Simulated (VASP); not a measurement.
# In2O3 (R-3c) in VASP: notebook

Runs on In2O3. Level: PBE. Tasks: single point.

Everything below comes from runs of VASP 6.6.1. Logs are shortened: lines on timing, memory, paths and dates and some standing lists are left out, and cuts for length are marked.

### 1 The cell of the first run

The structure is trigonal, space group R-3c (No. 167). The conventional cell has a = 5.389 Å, b = 5.389 Å, c = 14.509 Å, α = 90.00°, β = 90.00°, γ = 120.00°. Within 2.8 Å of In (site symmetry 3) lie 6 O at 2.09 to 2.23 Å. O (site symmetry 2) has 4 In at 2.09 to 2.23 Å and 2 O at 2.77 Å within 2.8 Å.

### 2 Single point, PBE

INCAR

```
PREC = Accurate
ENCUT = 600
EDIFF = 1E-6
ISMEAR = 0
SIGMA = 0.05
LREAL = False
LASPH = True
NELM = 120
ALGO = Normal
ISIF = 2
LWAVE = False
LCHARG = False
GGA = PE
NBANDS = 55
GGA_COMPAT = False
```

KPOINTS

```
regular mesh
0
Gamma
  6 6 6
```

POSCAR

```
In2O3
1.0
    2.6946500000      1.5557569029      4.8364666667
   -2.6946500000      1.5557569029      4.8364666667
    0.0000000000     -3.1115138057      4.8364666667
In O
4 6
Direct
    0.3572021370      0.3572021370      0.3572021370
    0.1427978630      0.1427978630      0.1427978630
    0.6427978630      0.6427978630      0.6427978630
    0.8572021370      0.8572021370      0.8572021370
    0.5465056545      0.9534943455      0.2500000000
    0.2500000000      0.5465056545      0.9534943455
    0.9534943455      0.2500000000      0.5465056545
    0.4534943455      0.0465056545      0.7500000000
    0.7500000000      0.4534943455      0.0465056545
    0.0465056545      0.7500000000      0.4534943455
```

Potentials or basis: VASP PAW PBE potentials, release 64 (In_d, O).

Command:

```sh
> cat potpaw_PBE.64/In_d/POTCAR potpaw_PBE.64/O/POTCAR > POTCAR
> mpirun -np 1 vasp_std > vasp.out
```

OUTCAR:

```text
PREC = Accurate
   ENCUT = 600
   EDIFF = 1E-6
   ISMEAR = 0
   LREAL = False
   LASPH = True
   NELM = 120
   ISIF = 2
   GGA = PE

 ion  position               nearest neighbor table
   1  0.357  0.357  0.357-   8 2.09  10 2.09   9 2.09   6 2.23   5 2.23   7 2.23   2 3.11   3 3.19
                             3 3.19   3 3.19   2 3.56   2 3.56   2 3.56   4 3.94   4 3.94   4 3.94
   2  0.143  0.143  0.143-   8 2.09   9 2.09  10 2.09   7 2.23   5 2.23   6 2.23   1 3.11   4 3.19
                             4 3.19   4 3.19   1 3.56   1 3.56   1 3.56   3 3.94   3 3.94   3 3.94
   3  0.643  0.643  0.643-   5 2.09   7 2.09   6 2.09   9 2.23   8 2.23  10 2.23   4 3.11   1 3.19
                             1 3.19   1 3.19   4 3.56   4 3.56   4 3.56   2 3.94   2 3.94   2 3.94
   4  0.857  0.857  0.857-   5 2.09   6 2.09   7 2.09  10 2.23   8 2.23   9 2.23   3 3.11   2 3.19
                             2 3.19   2 3.19   3 3.56   3 3.56   3 3.56   1 3.94   1 3.94   1 3.94
   5  0.547  0.953  0.250-   3 2.09   4 2.09   1 2.23   2 2.23
   6  0.250  0.547  0.953-   4 2.09   3 2.09   1 2.23   2 2.23
   7  0.953  0.250  0.547-   3 2.09   4 2.09   2 2.23   1 2.23
   8  0.453  0.047  0.750-   1 2.09   2 2.09   3 2.23   4 2.23
   9  0.750  0.453  0.047-   2 2.09   1 2.09   3 2.23   4 2.23
  10  0.047  0.750  0.453-   1 2.09   2 2.09   4 2.23   3 2.23

  LATTYP: Found a trigonal (rhomboedric) cell.
 ALAT       =     5.7509067095
 COS(alpha) =     0.5609013737

  Lattice vectors:

 A1 = (   2.6946500000,   1.5557569029,   4.8364666667)
 A2 = (  -2.6946500000,   1.5557569029,   4.8364666667)
 A3 = (   0.0000000000,  -3.1115138057,   4.8364666667)

Analysis of symmetry for initial positions (statically):
=====================================================================
 Subroutine PRICEL returns:
 Original cell was already a primitive cell.

 Routine SETGRP: Setting up the symmetry group for a
 trigonal (rhombohedral) supercell.

 Subroutine GETGRP returns: Found 12 space group operations
 (whereof  6 operations were pure point group operations)
 out of a pool of 12 trial point group operations.

The static configuration has the point symmetry S_6 .
 The point group associated with its full space group is D_3d.

Analysis of symmetry for dynamics (positions and initial velocities):
=====================================================================
 Subroutine PRICEL returns:
 Original cell was already a primitive cell.

 Routine SETGRP: Setting up the symmetry group for a
 trigonal (rhombohedral) supercell.

 Subroutine GETGRP returns: Found 12 space group operations
 (whereof  6 operations were pure point group operations)
 out of a pool of 12 trial point group operations.

The dynamic configuration has the point symmetry S_6 .
 The point group associated with its full space group is D_3d.

 Subroutine INISYM returns: Found 12 space group operations
 (whereof  6 operations are pure point group operations),
 and found     1 'primitive' translations

----------------------------------------------------------------------------------------

                                     Primitive cell

  volume of cell :     121.6532

  direct lattice vectors                    reciprocal lattice vectors
     2.694650000  1.555756903  4.836466667     0.185552855  0.107128991  0.068920838
    -2.694650000  1.555756903  4.836466667    -0.185552855  0.107128991  0.068920838
     0.000000000 -3.111513806  4.836466667     0.000000000 -0.214257981  0.068920838

  length of vectors
     5.750906710  5.750906710  5.750906709     0.225070132  0.225070132  0.225070132

  position of ions in fractional coordinates (direct lattice)
     0.357202137  0.357202137  0.357202137
     0.142797863  0.142797863  0.142797863
     0.642797863  0.642797863  0.642797863
     0.857202137  0.857202137  0.857202137
     0.546505655  0.953494345  0.250000000
     0.250000000  0.546505655  0.953494345
     0.953494345  0.250000000  0.546505655
     0.453494345  0.046505655  0.750000000
     0.750000000  0.453494345  0.046505655
     0.046505655  0.750000000  0.453494345

  ion indices of the primitive-cell ions
   primitive index   ion index
                 1           1
                 2           2
                 3           3
                 4           4
                 5           5
                 6           6
                 7           7
                 8           8
                 9           9
                10          10

----------------------------------------------------------------------------------------

 KPOINTS: regular mesh

Automatic generation of k-mesh.
 Grid dimensions read from file:
 generate k-points for:    6    6    6

 Generating k-lattice:

  Cartesian coordinates                     Fractional coordinates (reciprocal lattice)
     0.030925476  0.017854832  0.011486806     0.166666667 -0.000000000  0.000000000
    -0.030925476  0.017854832  0.011486806    -0.000000000  0.166666667  0.000000000
     0.000000000 -0.035709664  0.011486806     0.000000000  0.000000000  0.166666667

  Length of vectors
     0.037511689  0.037511689  0.037511689

  Shift w.r.t. Gamma in fractional coordinates (k-lattice)
     0.000000000  0.000000000  0.000000000

 Subroutine IBZKPT returns following result:
 ===========================================

 Found     32 irreducible k-points:

 Following reciprocal coordinates:
            Coordinates               Weight
  0.000000  0.000000  0.000000      1.000000
  0.166667  0.000000  0.000000      6.000000
  0.333333  0.000000 -0.000000      6.000000
  0.500000 -0.000000 -0.000000      3.000000
  0.166667  0.166667  0.000000      6.000000
  0.333333  0.166667  0.000000     12.000000
[... 16 lines left out ...]
  0.500000  0.500000  0.166667      6.000000
 -0.333333  0.500000  0.166667     12.000000
 [... further k-points ...]
   k-points           NKPTS =     32   k-points in BZ     NKDIM =     32   number of bands    NBANDS=     55
   number of dos      NEDOS =    301   number of ions     NIONS =     10
   total plane-waves  NPLWV = 110592
   dimension x,y,z NGX =    48 NGY =   48 NGZ =   48
   dimension x,y,z NGXF=    96 NGYF=   96 NGZF=   96
   ions per type =               4   6
   NGX,Y,Z   is equivalent  to a cutoff of  13.88, 13.88, 13.88 a.u.
   NGXF,Y,Z  is equivalent  to a cutoff of  27.75, 27.75, 27.75 a.u.
 SYSTEM =  unknown system
   PREC   = accura    normal or accurate (medium, high low for compatibility)
   ISTART =      0    job   : 0-new  1-cont  2-samecut
   ICHARG =      2    charge: 1-file 2-atom 10-const
   ISPIN  =      1    spin polarized calculation?
   LNONCOLLINEAR =      F non collinear calculations
   LSORBIT =      F    spin-orbit coupling
   LASPH  =      T    aspherical Exc in radial PAW
   ENCUT  =  600.0 eV  44.10 Ry    6.64 a.u.  11.49 11.49 11.49*2*pi/ulx,y,z
   NELM   =    120;   NELMIN=  2; NELMDL= -5     # of ELM steps
   EDIFF  = 0.1E-05   stopping-criterion for ELM
   LREAL  =      F    real-space projection
   EDIFFG = 0.1E-04   stopping-criterion for IOM
   NSW    =      0    number of steps for IOM
   IBRION =     -1    ionic relax: 0-MD 1-quasi-New 2-CG
   NFREE  =      0    steps in history (QN), initial steepest desc. (CG)
   ISIF   =      2    stress and relaxation
   ISYM   =      2    0-nonsym 1-usesym 2-fastsym
   POTIM  = 0.5000    time-step for ionic-motion
   TEBEG  =    0.0;   TEEND  =   0.0 temperature during run
   PSTRESS=    0.0 pullay stress
   NELECT =      88.0000    total number of electrons
   NUPDOWN=      -1.0000    fix difference up-down
   EMIN   =  10.00;   EMAX   =-10.00  energy-range for DOS
   EFERMI =   0.00;   METHOD = LEGACY
   ISMEAR =     0;   SIGMA  =   0.05  broadening in eV -4-tet -1-fermi 0-gaus
   EFERMI_NEDOS =   21; number of points for ismear=-14 and -15
   IALGO  =     38    algorithm
   IMIX   =      4    mixing-type and parameters
     AMIX     =   0.40;   BMIX     =  1.00
     AMIX_MAG =   1.60;   BMIX_MAG =  1.00
  volume/ion in A,a.u.               =      12.17        82.10
  Fermi-wavevector in a.u.,A,eV,Ry     =   1.469584  2.777112 29.384208  2.159678
  Thomas-Fermi vector in A             =   2.584944
   LORBIT       =      0    0 simple, 1 ext, 2 COOP (PROOUT), +10 PAW based schemes
   GGA     = PE    functional components
   LHFCALC =     F    Hartree Fock is set to
   AEXX    =    0.0000 exact exchange contribution
   IVDW    =     0    specifies the selected vdW correction
   LEPSILON=     F    determine dielectric tensor
   LRPA    =     F    only Hartree local field effects (RPA)
 non-spin polarized calculation
 Gauss-broadening in eV      SIGMA  =   0.05
  energy-cutoff  :      600.00
  volume of cell :      121.65
 maximum number of plane-waves:      4082
 NGX is ok and might be reduce to    48

 number of electron      88.0000006 magnetization

 Free energy of the ion-electron system (eV)
  ---------------------------------------------------
  ext. energy  EPLUGINS =         0.00000000
  ---------------------------------------------------
  free energy    TOTEN  =       -54.91091512 eV

  energy without entropy =      -54.91091512  energy(sigma->0) =      -54.91091512

 E-fermi :   6.3121     XC(G=0): -11.4246

 val. band max:        6.0987900375   @ k =   0.0000   0.0000   0.0000
 cond. band min:       7.6224148115   @ k =   0.0000   0.0000   0.0000
 fundamental gap:      1.5236247740
 Fermi energy:         6.3121033771

 k-point     1 :       0.0000    0.0000    0.0000
  band No.  band energies     occupation
      1     -11.8354      2.00000
      2     -10.8750      2.00000
      3     -10.8750      2.00000
      4     -10.6291      2.00000
      5     -10.6291      2.00000
      6     -10.5806      2.00000
[... 47 lines left out ...]
     54      16.2094      0.00000
[... 1333 lines left out ...]
     54      16.9428      0.00000
     55      17.6425      0.00000

 [... further k-points ...]

------------------------ aborting loop because EDIFF is reached ----------------------------------------

  FORCE on cell =-STRESS in cart. coord.  units (eV):
  Direction    XX          YY          ZZ          XY          YZ          ZX
  --------------------------------------------------------------------------------------
  -------------------------------------------------------------------------------------
  Total       14.1805634     14.1805634      9.8933454      0.0000000      0.0000000      0.0000000
  in kB      186.7585614    186.7585614    130.2957358      0.0000000      0.0000000      0.0000000
  external PRESSURE =     167.9376195 kB  Pullay stress =       0.0000000 kB

 VOLUME and BASIS-vectors are now :
 -----------------------------------------------------------------------------
  energy-cutoff  :      600.00
  volume of cell :      121.65
      direct lattice vectors                 reciprocal lattice vectors
     2.694650000  1.555756903  4.836466667     0.185552855  0.107128991  0.068920838
    -2.694650000  1.555756903  4.836466667    -0.185552855  0.107128991  0.068920838
     0.000000000 -3.111513806  4.836466667     0.000000000 -0.214257981  0.068920838

 POSITION                                       TOTAL-FORCE (eV/Angst)
 -----------------------------------------------------------------------------------
      0.00000      0.00000      5.18279         0.000000     -0.000000     -0.013325
      0.00000      0.00000      2.07191         0.000000      0.000000      0.013325
      0.00000      0.00000      9.32661         0.000000      0.000000      0.013325
      0.00000      0.00000     12.43749         0.000000     -0.000000     -0.013325
     -1.09669      1.55576      8.46382        -0.072529      0.000000      0.000000
     -0.79898     -1.72764      8.46382         0.036265     -0.062812      0.000000
      1.89567      0.17188      8.46382         0.036265      0.062812      0.000000
      1.09669     -1.55576      6.04558         0.072529      0.000000      0.000000
      0.79898      1.72764      6.04558        -0.036265      0.062812      0.000000
     -1.89567     -0.17188      6.04558        -0.036265     -0.062812      0.000000
 -----------------------------------------------------------------------------------
    total drift:                                0.000000     -0.000000      0.000000

  FREE ENERGIE OF THE ION-ELECTRON SYSTEM (eV)
  ---------------------------------------------------
  free  energy   TOTEN  =       -54.9109151205 eV

  energy  without entropy=      -54.9109151205  energy(sigma->0) =      -54.91091512
```

It took 4.6 min on 1 thread of Oxide Virtual Turin-like, shared host; peak memory 0.39 GiB.

What came out:

```yaml
Free_energy: -54.9109 eV
Pressure: 16.8 GPa
Largest_force: 0.073 eV/Å
Band_gap_on_the_k_mesh: 1.52 eV
```

Forces in eV/Å, atoms in the order of the input:
```
In   0.000  0.000 -0.013
In   0.000  0.000  0.013
In   0.000  0.000  0.013
In   0.000  0.000 -0.013
O   -0.073  0.000  0.000
O    0.036 -0.063  0.000
O    0.036  0.063  0.000
O    0.073  0.000  0.000
O   -0.036  0.063  0.000
O   -0.036 -0.063  0.000
```

Caveat: the stress differs along the axes, from 13 to 19 GPa; spin-orbit coupling is left out, which moves the levels of the heavy elements. PBE gaps usually lie below the measured ones, often by a third to a half.

### 3 Single point, PBE

This run uses another cell than the first one, of 12.35 Å³/atom.

INCAR

```
SYSTEM = In2O3
PREC = Accurate ; ENCUT = 600
EDIFF = 1E-6 ; ISMEAR = 0
SIGMA = 0.05 ; LREAL = .False.
LASPH = .True. ; NELM = 120
ALGO = Normal ; ISIF = 2
LWAVE = .False. ; LCHARG = .True.
GGA = PE ; LELF = .True.
LVHAR = .True. ; NBANDS = 55
GGA_COMPAT = .False.
```

KPOINTS

```
Automatic mesh
0
Gamma
  6 6 6
  0 0 0
```

Edit POSCAR of step 2 so:

```diff
@@ -2,5 +2,5 @@
 1.0
-    2.6946500000      1.5557569029      4.8364666667
-   -2.6946500000      1.5557569029      4.8364666667
-    0.0000000000     -3.1115138057      4.8364666667
+    2.6481500000      1.5289101154      5.0823666667
+   -2.6481500000      1.5289101154      5.0823666667
+    0.0000000000     -3.0578202307      5.0823666667
 In O
```

Potentials or basis: VASP PAW PBE potentials, release 64 (In_d, O).

Command:

```sh
> cat potpaw_PBE.64/In_d/POTCAR potpaw_PBE.64/O/POTCAR > POTCAR
> mpirun -np 1 vasp_std > vasp.out
```

Wall time 5.4 min (1 thread of Oxide Virtual Turin-like, shared host); peak memory 0.4 GiB.

It converged, with:

- Free energy: -54.7010 eV
- Pressure: 14.9 GPa
- Largest force: 0.652 eV/Å
- Band gap on the k mesh: 1.26 eV

Forces on the atoms (eV/Å):
```
In   0.000  0.000 -0.652
In   0.000  0.000  0.652
In   0.000  0.000  0.652
In   0.000  0.000 -0.652
O   -0.236  0.000  0.000
O    0.118 -0.205  0.000
O    0.118  0.205  0.000
O    0.236  0.000  0.000
O   -0.118  0.205  0.000
O   -0.118 -0.205  0.000
```

Stress tensor (GPa, compression positive):
```
20.69  0.00  0.00
 0.00 20.69  0.00
 0.00  0.00  3.44
```

Levels at points of the mesh, in eV from the valence-band top:
```tsv
k point	band 41	band 42	band 43	band 44	band 45	band 46	band 47	band 48
(0.00, 0.00, 0.00)	-0.39	-0.39	0.00	0.00	1.26	5.77	6.26	7.83
(0.50, 0.00, 0.00)	-0.89	-0.89	-0.25	-0.25	4.95	4.95	5.95	5.95
(0.50, 0.50, 0.00)	-0.65	-0.59	-0.28	-0.19	5.11	5.67	6.57	6.93
(0.50, 0.50, 0.50)	-0.18	-0.18	-0.18	-0.18	4.41	4.41	7.28	7.28
```

Caveat: the stress differs along the axes, from 3 to 21 GPa; spin-orbit coupling is left out, which moves the levels of the heavy elements. Expect the measured gap to be larger: semilocal functionals such as PBE lack the derivative discontinuity.

### 4 Single point, PBE

This run uses another cell than the first one, of 12.37 Å³/atom.

INCAR

```
SYSTEM = In2O3
PREC     = Accurate       ! precision mode
ENCUT    = 600            ! plane-wave cutoff, eV
EDIFF    = 1E-6           ! SCF threshold, eV
ISMEAR   = 0              ! smearing method
SIGMA    = 0.05           ! smearing width, eV
LREAL    = .False.        ! projectors in reciprocal space
LASPH    = .True.         ! aspherical terms in the spheres
NELM     = 120            ! most SCF steps
ALGO     = Normal         ! electronic algorithm
ISIF     = 2              ! what is computed and relaxed
LWAVE    = .False.        ! write WAVECAR
LCHARG   = .True.         ! write CHGCAR
GGA      = PE             ! functional
LELF     = .True.         ! ELF
LVHAR    = .True.       
NBANDS   = 55             ! bands
GGA_COMPAT= .False.
```

KPOINTS

```
regular mesh
0
Gamma
  6 6 6
  0 0 0
```

Edit POSCAR of step 3 so:

```diff
@@ -2,5 +2,5 @@
 1.0
-    2.6481500000      1.5289101154      5.0823666667
-   -2.6481500000      1.5289101154      5.0823666667
-    0.0000000000     -3.0578202307      5.0823666667
+    2.6946500000      1.5557569029      4.9184289519
+   -2.6946500000      1.5557569029      4.9184289519
+    0.0000000000     -3.1115138057      4.9184289519
 In O
```

Command:

```sh
> cat potpaw_PBE.64/In_d/POTCAR potpaw_PBE.64/O/POTCAR > POTCAR
> mpirun -np 1 vasp_std > vasp.out
```

Wall time 4.8 min (1 thread of Oxide Virtual Turin-like, shared host); peak memory 0.39 GiB.

Results (log left out):

```
Free energy            : -55.0504 eV
Pressure               : 13.4 GPa
Largest force          : 0.202 eV/Å
Band gap on the k mesh : 1.39 eV
```

Forces on the atoms (eV/Å):
```
In   0.000  0.000 -0.202
In   0.000  0.000  0.202
In   0.000  0.000  0.202
In   0.000  0.000 -0.202
O   -0.110  0.000  0.000
O    0.055 -0.095  0.000
O    0.055  0.095  0.000
O    0.110  0.000  0.000
O   -0.055  0.095  0.000
O   -0.055 -0.095  0.000
```

Stress tensor (GPa, compression positive):
```
16.11  0.00  0.00
 0.00 16.11  0.00
 0.00  0.00  8.03
```

Levels at points of the mesh, in eV from the valence-band top:
```
           k point  band 42  band 43  band 44  band 45  band 46  band 47
(0.00, 0.00, 0.00)    -0.33     0.00     0.00     1.39     5.70     6.40
(0.50, 0.00, 0.00)    -0.82    -0.13    -0.13     5.10     5.10     6.04
(0.50, 0.50, 0.00)    -0.42    -0.15    -0.09     5.30     5.72     6.66
(0.50, 0.50, 0.50)    -0.18    -0.18    -0.18     4.52     4.52     7.40
```

Caveat: the stress differs along the axes, from 8 to 16 GPa; spin-orbit coupling is left out, which moves the levels of the heavy elements. As with any semilocal functional, this PBE gap is likely too small.

### 5 The runs side by side

```tsv
cell	gap on the mesh (eV)	pressure (GPa)	largest force (eV/Å)
a = 5.751 Å, angles 55.9°, 10 atoms	1.52	16.8	0.07
a = 5.931 Å, angles 53.0°, 10 atoms	1.26	14.9	0.65
a = 5.820 Å, angles 55.2°, 10 atoms	1.39	13.4	0.20
```

Alike in all rows: task single point; level PBE; potentials or basis VASP PAW PBE potentials, release 64 (In_d, O); no spin polarisation; k mesh 6 × 6 × 6; cutoff (eV) 600; smearing gaussian 0.05 eV.

Caveats: spin-orbit coupling is left out, which moves the levels of the heavy elements; the stress differs along the axes, from 13 to 19 GPa (at least some runs); the stress differs along the axes, from 3 to 21 GPa (at least some runs); the stress differs along the axes, from 8 to 16 GPa (at least some runs).

Total energies depend on the potentials used, so only differences within one code and one set of settings carry meaning.
